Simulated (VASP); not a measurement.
# Ge (Imma) in VASP: notebook

Runs on Ge. Level: PBE. Tasks: single point.

Program: VASP 6.6.1. These are calculated values, not measurements. Logs are shortened: lines on timing, memory, paths and dates and some standing lists are left out, and cuts for length are marked.

### 1 The cell of the first run

It takes space group Imma (No. 74, orthorhombic). The conventional cell has a = 3.849 Å, b = 4.263 Å, c = 5.444 Å, α = 90.00°, β = 90.00°, γ = 90.00°. Within 3.1 Å of Ge (site symmetry mm2) lie 4 Ge at 2.36 to 2.53 Å.

### 2 Single point, PBE

Input file INCAR:

```
PREC     = Accurate       # precision mode
ENCUT    = 500            # plane-wave cutoff, eV
EDIFF    = 1E-6           # SCF threshold, eV
ISMEAR   = 0              # smearing method
SIGMA    = 0.1            # smearing width, eV
LREAL    = False          # projectors in reciprocal space
LASPH    = True           # aspherical terms in the spheres
NELM     = 120            # most SCF steps
ALGO     = Normal         # electronic algorithm
ISIF     = 2              # what is computed and relaxed
LWAVE    = False          # write WAVECAR
LCHARG   = True           # write CHGCAR
GGA      = PE             # functional
LELF     = True           # ELF
LVHAR    = True         
NBANDS   = 36             # bands
GGA_COMPAT= False
```

Input file KPOINTS:

```
regular mesh
0
Gamma
  6 4 4
```

Input file POSCAR:

```
Ge
1.0
    3.8492408839      0.0000000000      0.0000000000
    0.0000000000      5.4436486860      0.0000000000
    0.0000000000      0.0000000000      4.2632841469
Ge
4
Direct
    0.0000000000      0.0000000000      0.0000000000
    0.5000000000      0.2500000000      0.0000000000
    0.5000000000      0.5000000000      0.5000042000
    0.0000000000      0.7500000000      0.5000042000
```

Potentials or basis: VASP PAW PBE potentials, release 64 (Ge_d).

On the command line:

```bash
cat potpaw_PBE.64/Ge_d/POTCAR > POTCAR
mpirun -np 1 vasp_std > vasp.out
```

OUTCAR:

```text
PREC = Accurate
   ENCUT = 500
   EDIFF = 1E-6
   ISMEAR = 0
   LREAL = False
   LASPH = True
   NELM = 120
   ISIF = 2
   GGA = PE

 ion  position               nearest neighbor table
   1  0.000  0.000  0.000-   2 2.36   2 2.36   4 2.53   4 2.53
   2  0.500  0.250  0.000-   1 2.36   1 2.36   3 2.53   3 2.53
   3  0.500  0.500  0.500-   4 2.36   4 2.36   2 2.53   2 2.53
   4  0.000  0.750  0.500-   3 2.36   3 2.36   1 2.53   1 2.53

  LATTYP: Found a simple orthorhombic cell.
 ALAT       =     3.8492408839
 B/A-ratio  =     1.1075649136
 C/A-ratio  =     1.4142135684

  Lattice vectors:

 A1 = (  -3.8492408839,   0.0000000000,   0.0000000000)
 A2 = (   0.0000000000,   0.0000000000,   4.2632841469)
 A3 = (   0.0000000000,   5.4436486860,   0.0000000000)

Analysis of symmetry for initial positions (statically):
=====================================================================
 Subroutine PRICEL returns following result:

  LATTYP: Found a base centered monoclinic cell.
 ALAT       =     6.6670808005
 B/A-ratio  =     0.6394528992
 C/A-ratio  =     0.5773502676
 COS(beta)  =    -0.5773502676

  Lattice vectors:

 A1 = (  -1.9246204419,   2.7218243430,  -2.1316599792)
 A2 = (  -1.9246204419,   2.7218243430,   2.1316241677)
 A3 = (   3.8492408839,   0.0000000000,   0.0000358116)

   2 primitive cells build up your supercell.

 Routine SETGRP: Setting up the symmetry group for a
 simple orthorhombic supercell.

 Subroutine GETGRP returns: Found  8 space group operations
 (whereof  4 operations were pure point group operations)
 out of a pool of  8 trial point group operations.

The static configuration has the point symmetry C_2v.
 The point group associated with its full space group is D_2h.

Analysis of symmetry for dynamics (positions and initial velocities):
=====================================================================
 Subroutine PRICEL returns following result:

  LATTYP: Found a base centered monoclinic cell.
 ALAT       =     6.6670808005
 B/A-ratio  =     0.6394528992
 C/A-ratio  =     0.5773502676
 COS(beta)  =    -0.5773502676

  Lattice vectors:

 A1 = (  -1.9246204419,   2.7218243430,  -2.1316599792)
 A2 = (  -1.9246204419,   2.7218243430,   2.1316241677)
 A3 = (   3.8492408839,   0.0000000000,   0.0000358116)

   2 primitive cells build up your supercell.

 Routine SETGRP: Setting up the symmetry group for a
 simple orthorhombic supercell.

 Subroutine GETGRP returns: Found  8 space group operations
 (whereof  4 operations were pure point group operations)
 out of a pool of  8 trial point group operations.

The dynamic configuration has the point symmetry C_2v.
 The point group associated with its full space group is D_2h.

 Subroutine INISYM returns: Found  8 space group operations
 (whereof  4 operations are pure point group operations),
 and found     2 'primitive' translations

----------------------------------------------------------------------------------------

                                     Primitive cell

  volume of cell :      44.6662

  direct lattice vectors                    reciprocal lattice vectors
    -1.924620442  2.721824343 -2.131659979     0.000002182  0.183700319 -0.234560955
    -1.924620442  2.721824343  2.131624168    -0.000002182  0.183700319  0.234560955
     3.849240884  0.000000000  0.000035812     0.259791484  0.183700319  0.000000000

  length of vectors
     3.956825226  3.956805933  3.849240884     0.297933967  0.297933967  0.318178287

  position of ions in fractional coordinates (direct lattice)
     0.000000000  0.000000000  0.000000000
     0.249995800  0.250004200  0.750000000

  ion indices of the primitive-cell ions
   primitive index   ion index
                 1           1
                 2           4

----------------------------------------------------------------------------------------

 KPOINTS: regular mesh

Automatic generation of k-mesh.
 Grid dimensions read from file:
 generate k-points for:    6    4    4

 Generating k-lattice:

  Cartesian coordinates                     Fractional coordinates (reciprocal lattice)
     0.043298581  0.000000000  0.000000000     0.166666667  0.000000000  0.000000000
     0.000000000  0.045925080  0.000000000     0.000000000  0.250000000  0.000000000
     0.000000000  0.000000000  0.058640239     0.000000000  0.000000000  0.250000000

  Length of vectors
     0.043298581  0.045925080  0.058640239

  Shift w.r.t. Gamma in fractional coordinates (k-lattice)
     0.000000000  0.000000000  0.000000000

 Subroutine IBZKPT returns following result:
 ===========================================

 Found     36 irreducible k-points:

 Following reciprocal coordinates:
            Coordinates               Weight
  0.000000  0.000000  0.000000      1.000000
  0.166667  0.000000  0.000000      2.000000
  0.333333  0.000000  0.000000      2.000000
  0.500000  0.000000  0.000000      1.000000
  0.000000  0.250000  0.000000      2.000000
  0.166667  0.250000  0.000000      4.000000
[... 16 lines left out ...]
  0.333333  0.500000  0.250000      4.000000
  0.500000  0.500000  0.250000      2.000000
 [... further k-points ...]
   k-points           NKPTS =     36   k-points in BZ     NKDIM =     36   number of bands    NBANDS=     36
   number of dos      NEDOS =    301   number of ions     NIONS =      4
   total plane-waves  NPLWV =  35840
   dimension x,y,z NGX =    28 NGY =   40 NGZ =   32
   dimension x,y,z NGXF=    56 NGYF=   80 NGZF=   64
   ions per type =               4
   NGX,Y,Z   is equivalent  to a cutoff of  12.09, 12.22, 12.48 a.u.
   NGXF,Y,Z  is equivalent  to a cutoff of  24.19, 24.43, 24.96 a.u.
 SYSTEM =  unknown system
   PREC   = accura    normal or accurate (medium, high low for compatibility)
   ISTART =      0    job   : 0-new  1-cont  2-samecut
   ICHARG =      2    charge: 1-file 2-atom 10-const
   ISPIN  =      1    spin polarized calculation?
   LNONCOLLINEAR =      F non collinear calculations
   LSORBIT =      F    spin-orbit coupling
   LASPH  =      T    aspherical Exc in radial PAW
   ENCUT  =  500.0 eV  36.75 Ry    6.06 a.u.   7.02  9.93  7.77*2*pi/ulx,y,z
   NELM   =    120;   NELMIN=  2; NELMDL= -5     # of ELM steps
   EDIFF  = 0.1E-05   stopping-criterion for ELM
   LREAL  =      F    real-space projection
   EDIFFG = 0.1E-04   stopping-criterion for IOM
   NSW    =      0    number of steps for IOM
   IBRION =     -1    ionic relax: 0-MD 1-quasi-New 2-CG
   NFREE  =      0    steps in history (QN), initial steepest desc. (CG)
   ISIF   =      2    stress and relaxation
   ISYM   =      2    0-nonsym 1-usesym 2-fastsym
   POTIM  = 0.5000    time-step for ionic-motion
   TEBEG  =    0.0;   TEEND  =   0.0 temperature during run
   PSTRESS=    0.0 pullay stress
   NELECT =      56.0000    total number of electrons
   NUPDOWN=      -1.0000    fix difference up-down
   EMIN   =  10.00;   EMAX   =-10.00  energy-range for DOS
   EFERMI =   0.00;   METHOD = LEGACY
   ISMEAR =     0;   SIGMA  =   0.10  broadening in eV -4-tet -1-fermi 0-gaus
   EFERMI_NEDOS =   21; number of points for ismear=-14 and -15
   IALGO  =     38    algorithm
   IMIX   =      4    mixing-type and parameters
     AMIX     =   0.40;   BMIX     =  1.00
     AMIX_MAG =   1.60;   BMIX_MAG =  1.00
  volume/ion in A,a.u.               =      22.33       150.71
  Fermi-wavevector in a.u.,A,eV,Ry     =   1.401095  2.647686 26.709164  1.963068
  Thomas-Fermi vector in A             =   2.523991
   LORBIT       =      0    0 simple, 1 ext, 2 COOP (PROOUT), +10 PAW based schemes
   GGA     = PE    functional components
   LHFCALC =     F    Hartree Fock is set to
   AEXX    =    0.0000 exact exchange contribution
   IVDW    =     0    specifies the selected vdW correction
   LEPSILON=     F    determine dielectric tensor
   LRPA    =     F    only Hartree local field effects (RPA)
 non-spin polarized calculation
 Gauss-broadening in eV      SIGMA  =   0.10
  energy-cutoff  :      500.00
  volume of cell :       89.33
 maximum number of plane-waves:      2288
   NGX = 15   NGY = 19   NGZ = 15

 number of electron      55.9999963 magnetization

 Free energy of the ion-electron system (eV)
  ---------------------------------------------------
  ext. energy  EPLUGINS =         0.00000000
  ---------------------------------------------------
  free energy    TOTEN  =       -17.64345498 eV

  energy without entropy =      -17.64159280  energy(sigma->0) =      -17.64252389

 E-fermi :   4.9747     XC(G=0):  -9.9930

 val. band max:        4.9526035937   @ k =   0.0000   0.0000   0.0000
 cond. band min:       5.0204486255   @ k =   0.0000   0.0000   0.0000
 fundamental gap:      0.0678450318
 Fermi energy:         4.9746713384

 k-point     1 :       0.0000    0.0000    0.0000
  band No.  band energies     occupation
      1     -19.7987      2.00000
      2     -19.7815      2.00000
      3     -19.7329      2.00000
      4     -19.7120      2.00000
      5     -19.6929      2.00000
      6     -19.6844      2.00000
[... 28 lines left out ...]
     35      11.7532      0.00000
     36      14.2467      0.00000

 k-point     2 :       0.1667    0.0000    0.0000
  band No.  band energies     occupation
      1     -19.8078      2.00000
      2     -19.7808      2.00000
      3     -19.7388      2.00000
      4     -19.7144      2.00000
      5     -19.7028      2.00000
      6     -19.6747      2.00000
[... 28 lines left out ...]
     35      12.5422      0.00000
     36      12.9785      0.00000

 k-point     3 :       0.3333    0.0000    0.0000
  band No.  band energies     occupation
      1     -19.8082      2.00000
      2     -19.7635      2.00000
      3     -19.7584      2.00000
      4     -19.7197      2.00000
      5     -19.7183      2.00000
      6     -19.6837      2.00000
[... 28 lines left out ...]
     35      11.3668      0.00000
     36      11.7034      0.00000
[... 742 lines left out ...]
 k-point    23 :       0.3333    0.5000    0.2500
  band No.  band energies     occupation
      1     -19.7940      2.00000
      2     -19.7940      2.00000
      3     -19.7508      2.00000
      4     -19.7508      2.00000
      5     -19.6773      2.00000
      6     -19.6773      2.00000
[... 28 lines left out ...]
     35      11.7406      0.00000
     36      11.7406      0.00000

 k-point    24 :       0.5000    0.5000    0.2500
  band No.  band energies     occupation
      1     -19.7795      2.00000
      2     -19.7795      2.00000
      3     -19.7656      2.00000
      4     -19.7656      2.00000
      5     -19.6807      2.00000
      6     -19.6807      2.00000
[... 28 lines left out ...]
     35      12.2958      0.00000
     36      12.2958      0.00000

 [... further k-points ...]
[... 5 lines left out ...]
  --------------------------------------------------------------------------------------
  -------------------------------------------------------------------------------------
  Total        7.6694053      3.8695040     -1.9080380      0.0000000      0.0000000      0.0000000
  in kB      137.5507017     69.3995130    -34.2206419      0.0000000      0.0000000      0.0000000
  external PRESSURE =      57.5765243 kB  Pullay stress =       0.0000000 kB

 VOLUME and BASIS-vectors are now :
 -----------------------------------------------------------------------------
  energy-cutoff  :      500.00
  volume of cell :       89.33
      direct lattice vectors                 reciprocal lattice vectors
     3.849240884  0.000000000  0.000000000     0.259791484  0.000000000  0.000000000
     0.000000000  5.443648686  0.000000000     0.000000000  0.183700319  0.000000000
     0.000000000  0.000000000  4.263284147     0.000000000  0.000000000  0.234560955

 POSITION                                       TOTAL-FORCE (eV/Angst)
 -----------------------------------------------------------------------------------
      0.00000      0.00000      0.00000        -0.000000     -1.097642      0.000000
      1.92462      1.36091      0.00000         0.000000      1.097642      0.000000
      1.92462      2.72182      2.13166        -0.000000     -1.097642      0.000000
      0.00000      4.08274      2.13166        -0.000000      1.097642      0.000000
 -----------------------------------------------------------------------------------
    total drift:                                0.000000     -0.000000     -0.019579

  FREE ENERGIE OF THE ION-ELECTRON SYSTEM (eV)
  ---------------------------------------------------
  free  energy   TOTEN  =       -17.6434549837 eV

  energy  without entropy=      -17.6415928018  energy(sigma->0) =      -17.64252389
```

It took 84 s on 1 thread of Oxide Virtual Turin-like, shared host; peak memory 0.18 GiB.

What came out:

```yaml
Free_energy: -17.6435 eV
Pressure: 5.8 GPa
Largest_force: 1.098 eV/Å
Band_gap_on_the_k_mesh: zero (bands 28 and 29 overlap by 0.21 eV)
```

Forces on the atoms (eV/Å):
```
Ge   0.000 -1.098  0.000
Ge   0.000  1.098  0.000
Ge   0.000 -1.098  0.000
Ge   0.000  1.098  0.000
```

Stress tensor (GPa, compression positive):
```
13.76  0.00  0.00
 0.00  6.94  0.00
 0.00  0.00 -3.42
```

Caveat: the k points lie up to 0.37 Å⁻¹ apart; semilocal functionals underestimate gaps, and a narrow one can read as zero; forces of over 1 eV/Å act on the atoms, so gaps and moduli don't describe the material at rest.

(Part 1 of 2 ends here.)

The gap in the log of VASP goes by the Fermi energy; the results here count the filled bands.